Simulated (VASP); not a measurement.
Wanted: the native input for a VASP 6.6.1 run.

```
Task                   : single point
Functional             : LDA
Potentials or basis    : VASP PAW LDA potentials, release 64 (B, N)
Cutoff                 : 600 eV
k mesh                 : 1 × 1 × 1, shifted
Occupations            : fermi-dirac, width 0.01 eV
Spin                   : no spin polarisation
Dipole correction      : no
Further INCAR settings : LREAL = Auto; ALGO = Normal; EDIFF = 1e-06; NBANDS = 86
```

The structure of BN lies in POSCAR:

```
BN
1.0
   -3.6241103800      3.6241103800     -3.6241103800
    3.6241103800      3.6241103800      3.6241103800
    3.6241103800     -3.6241103800     -3.6241103800
B N
16 16
Direct
    0.0000000000      0.0000000000      0.0000000000
    0.0000000000      0.2500000000      0.7500000000
    0.0000000000      0.5000000000      0.5000000000
    0.0000000000      0.7500000000      0.2500000000
    0.2500000000      0.0000000000      0.7500000000
    0.2500000000      0.2500000000      0.5000000000
    0.2500000000      0.5000000000      0.2500000000
    0.2500000000      0.7500000000      0.0000000000
    0.5000000000      0.0000000000      0.5000000000
    0.5000000000      0.2500000000      0.2500000000
    0.5000000000      0.5000000000      0.0000000000
    0.5000000000      0.7500000000      0.7500000000
    0.7500000000      0.0000000000      0.2500000000
    0.7500000000      0.2500000000      0.0000000000
    0.7500000000      0.5000000000      0.7500000000
    0.7500000000      0.7500000000      0.5000000000
    0.0000000000      0.0000000000      0.2500000000
    0.0000000000      0.2500000000      0.0000000000
    0.0000000000      0.5000000000      0.7500000000
    0.0000000000      0.7500000000      0.5000000000
    0.2500000000      0.0000000000      0.0000000000
    0.2500000000      0.2500000000      0.7500000000
    0.2500000000      0.5000000000      0.5000000000
    0.2500000000      0.7500000000      0.2500000000
    0.5000000000      0.0000000000      0.7500000000
    0.5000000000      0.2500000000      0.5000000000
    0.5000000000      0.5000000000      0.2500000000
    0.5000000000      0.7500000000      0.0000000000
    0.7500000000      0.0000000000      0.5000000000
    0.7500000000      0.2500000000      0.2500000000
    0.7500000000      0.5000000000      0.0000000000
    0.7500000000      0.7500000000      0.7500000000
```

The input as run:

INCAR

```
  ALGO = Normal
  EDIFF = 1E-6
  ENCUT = 600
  GGA_COMPAT = False
  ISIF = 2
  ISMEAR = -1
  LASPH = True
  LCHARG = True
  LELF = True
  LREAL = Auto
  LVHAR = True
  LWAVE = False
  NBANDS = 86
  NELM = 120
  PREC = Accurate
  SIGMA = 0.01
```

KPOINTS

```
Automatic mesh
0
Gamma
  1 1 1
  0.25 0.25 0.25
```

Potentials or basis: VASP PAW LDA potentials, release 64 (B, N).

Run with:

```bash
$ cat potpaw_LDA.64/B/POTCAR potpaw_LDA.64/N/POTCAR > POTCAR
$ mpirun -np 1 vasp_std > vasp.out
```

Results of the run:

```
Pressure               : -12.9 GPa
Band gap on the k mesh : 8.51 eV
```

Caveat: the k points lie up to 1.23 Å⁻¹ apart; a shifted mesh leaves out Γ, where band edges can lie.

It took 40 s on 1 thread of Intel(R) Xeon(R) Platinum 8375C CPU @ 2.90GHz (Ice Lake), on a shared host, peak memory 0.27 GiB.
